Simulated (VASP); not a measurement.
Input of a VASP 6.6.1 run:

The input INCAR:

```
PREC = Accurate ; ENCUT = 520
EDIFF = 1E-6 ; ISMEAR = 0
SIGMA = 0.1 ; LREAL = Auto
LASPH = T ; NELM = 100
ALGO = Normal ; ISIF = 2
LWAVE = F ; LCHARG = F
LDIPOL = T ; IDIPOL = 3
DIPOL = 0.5 0.5 0.321 ; NBANDS = 46
```

The input KPOINTS:

```
Automatic mesh
0
Gamma
  6 4 1
```

The input POSCAR:

```
Be24Cl
1.0
    4.4524297778      0.0000000000      0.0000000000
    0.0000000000      7.0331519559      0.0000000000
    0.0000000000      0.0000000000     19.7998741415
Be Cl
24 1
Direct
    0.0000000000      0.3750000000      0.2020214862
    0.0000000000      0.8750000000      0.2020214862
    0.5000000000      0.3750000000      0.2020214862
    0.5000000000      0.8750000000      0.2020214862
    0.2500000000      0.1250000000      0.2344789088
    0.2500000000      0.6250000000      0.2344789088
    0.7500000000      0.1250000000      0.2344789088
    0.7500000000      0.6250000000      0.2344789088
    0.2500000000      0.3750000000      0.2993937541
    0.2500000000      0.8750000000      0.2993937541
    0.7500000000      0.3750000000      0.2993937541
    0.7500000000      0.8750000000      0.2993937541
    0.0000000000      0.1250000000      0.3261495625
    0.0000000000      0.6250000000      0.3261495625
    0.5000000000      0.1250000000      0.3261495625
    0.5000000000      0.6250000000      0.3261495625
    0.0000000000      0.3750000000      0.3969669015
    0.0000000000      0.8750000000      0.3969669015
    0.5000000000      0.3750000000      0.3969669015
    0.5000000000      0.8750000000      0.3969669015
    0.2500000000      0.1250000000      0.4191882273
    0.2500000000      0.6250000000      0.4191882273
    0.7500000000      0.1250000000      0.4191882273
    0.7500000000      0.6250000000      0.4191882273
    0.5000000000      0.3750000000      0.5076183262
```

Potentials or basis: VASP PAW LDA potentials, release 64 (Be, Cl).

Command:

```bash
$ cat potpaw_LDA.64/Be/POTCAR potpaw_LDA.64/Cl/POTCAR > POTCAR
$ mpirun -np 1 vasp_std > vasp.out
```

**Question.** Estimate the largest force.

**Answer.** 0.934 eV/Å.

**Question.** What does it give for the band gap on the k mesh?

**Answer.** Zero (an odd number of electrons rules out a gap without spin polarisation).

Forces on the atoms (eV/Å):
```
Be   0.000  0.000  0.496
Be   0.000  0.000  0.599
Be   0.000  0.000  0.548
Be   0.000  0.000  0.450
Be  -0.002 -0.001 -0.671
Be  -0.002  0.001 -0.671
Be   0.002 -0.001 -0.671
Be   0.002  0.001 -0.671
Be  -0.196  0.000  0.077
Be  -0.062  0.000  0.154
Be   0.196  0.000  0.077
Be   0.062  0.000  0.154
Be   0.000  0.017 -0.081
Be   0.000 -0.017 -0.081
Be   0.000  0.026  0.344
Be   0.000 -0.026  0.344
Be   0.000  0.000 -0.934
Be   0.000  0.000  0.020
Be   0.000  0.000  0.400
Be   0.000  0.000 -0.081
Be  -0.178 -0.129  0.052
Be  -0.178  0.129  0.052
Be   0.178 -0.129  0.052
Be   0.178  0.129  0.052
Cl   0.000  0.000 -0.009
```

Time and hardware: the LDA single point behind this (25 atoms in its input) took 19 min (wall time) on one MPI rank of Intel Xeon Platinum 8488C (Sapphire Rapids). The host was shared with other jobs.
